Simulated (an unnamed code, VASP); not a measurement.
# Two plane-wave programs on SnPb3S4

```xyz
8
Lattice="4.2532 2.4556 3.4468 -4.2532 2.4556 3.4468 0.0000 -4.9111 3.4468" Properties=species:S:1:pos:R:3 pbc="T T T"
Sn    0.0000    0.0000   10.1812
Pb    0.0000   -2.4465    6.8597
Pb    2.1188    1.2233    6.8597
Pb   -2.1188    1.2233    6.8597
S     0.0000    2.2822    8.7065
S    -1.9765   -1.1411    8.7065
S     1.9765   -1.1411    8.7065
S     0.0000    0.0000    5.1707
```

Change from the starting cell: the structure that the rattled cell fell into.

Alike in both runs: functional PBE; k mesh 6 × 6 × 6; occupations gaussian, width 0.01 eV; no spin polarisation.

The unnamed code relaxed the structure, and its values are those at the end. VASP's run is a single point on that final structure, the one shown.

|  | VASP | unnamed code |
| --- | --- | --- |
| version | VASP 6.6.1 | unnamed code |
| potentials or method | VASP PAW PBE potentials, release 64 (Sn_d, Pb_d, S) | scalar-relativistic, plane waves, PAW |
| plane-wave cutoff (eV) | 520 | 420 |
| valence electrons in the cell | 80 | 80 |

```csv
,VASP,unnamed code,unnamed code less VASP
gap on the k mesh at the Fermi level (eV),0.18,0.17,-0.007
least direct gap on the mesh (eV),0.18,0.17,-0.007
pressure (GPa),-0.1,0.0,+0.06
```

Neither program's run includes spin-orbit coupling.

Run times:

- unnamed code: 22 s of wall time on 4 threads of an Arm Neoverse V1, started by `dft run input.yaml --threads 4 --pin off --max-ram 8192MiB --backend cpu --events-out ev --progress --plain --runs-dir out`.

Each time is that of a single run on a shared host, so it is rough. The unnamed code's time covers its whole relaxation, of 2 steps. The unnamed code was a development build.
